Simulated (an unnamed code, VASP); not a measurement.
# Two plane-wave programs on Hf2N

```
CELL_PARAMETERS angstrom
5.29554 0.00000 0.00000
0.00000 5.89129 0.00000
0.00000 0.00000 3.22745
ATOMIC_POSITIONS crystal
Hf 0.29546 0.29546 0.00000
Hf 0.70454 0.70454 0.00000
Hf 0.79546 0.20454 0.50000
Hf 0.20454 0.79546 0.50000
N 0.00000 0.00000 0.00000
N 0.50000 0.50000 0.50000
```

Change from the starting cell: strain +0.1125 x Voigt [0, 1, 0, 0, 0, 0], atoms carried along.

Alike in both runs: task single point; functional PBEsol; k mesh 10 × 10 × 14; occupations gaussian, width 0.15 eV; no spin polarisation.

```csv
,VASP,unnamed code
version,VASP 6.6.1,unnamed code
potentials or method,"VASP PAW PBE potentials, release 64 (Hf_pv, N)","scalar-relativistic, plane waves, PAW"
plane-wave cutoff (eV),520,420
valence electrons in the cell,50,114
```

The unnamed code gave:

* gap on the k mesh at the Fermi level (eV): none
* pressure (GPa): -16.3
* traceless stress, the component that is largest in VASP (GPa): -10.74
* rms of the force components (eV/Å): 0.218

Task: Estimate VASP's values.

Result: gap on the k mesh at the Fermi level (eV): none; pressure (GPa): -17.3; traceless stress, the component that is largest in VASP (GPa): -10.72; rms of the force components (eV/Å): 0.223.

VASP's potentials were made for PBE, not for PBEsol. Atom by atom the forces differ by 0.007 eV/Å (rms over components). A gap of «none» marks a metal or a gap that the smearing closes. VASP's potentials hold 50 valence electrons a cell and the unnamed code's 114, so a difference there can come from the potentials and not from the codes.

Neither program's run includes spin-orbit coupling.

Time and hardware:

|  | VASP | unnamed code |
| --- | --- | --- |
| wall time | not given | 31 s |
| run on | 1 core | 1 thread |
| processor | Intel Xeon 8259CL | AMD EPYC 9R45 (Zen 5) |
| launch command | `mpirun -np 1 vasp_std > vasp.out` | `dft run input.yaml --threads 1 --pin off --max-ram 2560MiB --backend cpu --events-out ev --progress --plain --runs-dir out` |

Each run was timed once on a shared host, so it is rough. A time includes anything else that the run computed. The unnamed code was a development build. These times show the scale of the cost.
